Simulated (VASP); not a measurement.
Wanted: the native input for a VASP 6.6.1 run.

| Quantity | Value |
| --- | --- |
| Task | single point |
| Functional | PBE |
| Potentials or basis | VASP PAW PBE potentials, release 64 (Ir, B, Ba_sv) |
| Cutoff | 420 eV |
| k mesh | 4 × 4 × 1 |
| Occupations | methfessel-paxton, width 0.15 eV |
| Spin | no spin polarisation |
| Dipole correction | no |
| Further INCAR settings | ALGO = Normal; EDIFF = 1e-06; NBANDS = 45; NELMDL = -8 |

The structure of BaB2Ir2 lies in POSCAR:

```
BaB2Ir2
1.0
    3.9081990000      0.0000000000      0.0000000000
    0.0088890000      3.8247850000      0.0000000000
    0.0000000000      0.0000000000     21.4690960000
Ir B Ba
4 4 2
Direct
    0.9178401536      0.3810360582      0.0992510816
    0.5513989244      0.0440178990      0.3562241279
    0.4037787545      0.9020446901      0.0869786972
    0.0413219413      0.5339892308      0.3560190424
    0.4732221982      0.4132611376      0.0734665307
    1.0974949482      1.0530252027      0.3251524890
    0.8825062994      0.8834248200      0.1241578127
    0.5651494868      0.5611813474      0.3813051094
    0.5478100208      0.4272049279      0.2301886395
    0.0087786604      0.0390649409      0.4842699013
```

These files were run (other wordings do the same):

INCAR

```
SYSTEM = BaB2Ir2
ALGO = Normal ; EDIFF = 1E-6
ENCUT = 420 ; GGA = PE
GGA_COMPAT = .False. ; ISIF = 2
ISMEAR = 1 ; LASPH = .True.
LCHARG = .False. ; LREAL = .False.
LWAVE = .False. ; NBANDS = 45
NELM = 120 ; NELMDL = -8
PREC = Accurate ; SIGMA = 0.15
```

KPOINTS

```
k-points
0
Gamma
  4 4 1
  0 0 0
```

Potentials or basis: VASP PAW PBE potentials, release 64 (Ir, B, Ba_sv).

Launch:

```console
$ cat potpaw_PBE.64/Ir/POTCAR potpaw_PBE.64/B/POTCAR potpaw_PBE.64/Ba_sv/POTCAR > POTCAR
$ mpirun -np 1 vasp_std > vasp.out
```

It gave:

```
Largest force          : 6.054 eV/Å
Band gap on the k mesh : zero (bands 34 and 35 overlap by 0.23 eV)
```

Caveat: the k points lie up to 0.41 Å⁻¹ apart; there is no dipole correction, which matters where the two faces differ; spin-orbit coupling is left out, which moves the levels of the heavy elements.

Wall time 4.3 min on 1 thread of Intel Xeon 8259CL, on a shared host, peak memory 0.37 GiB.
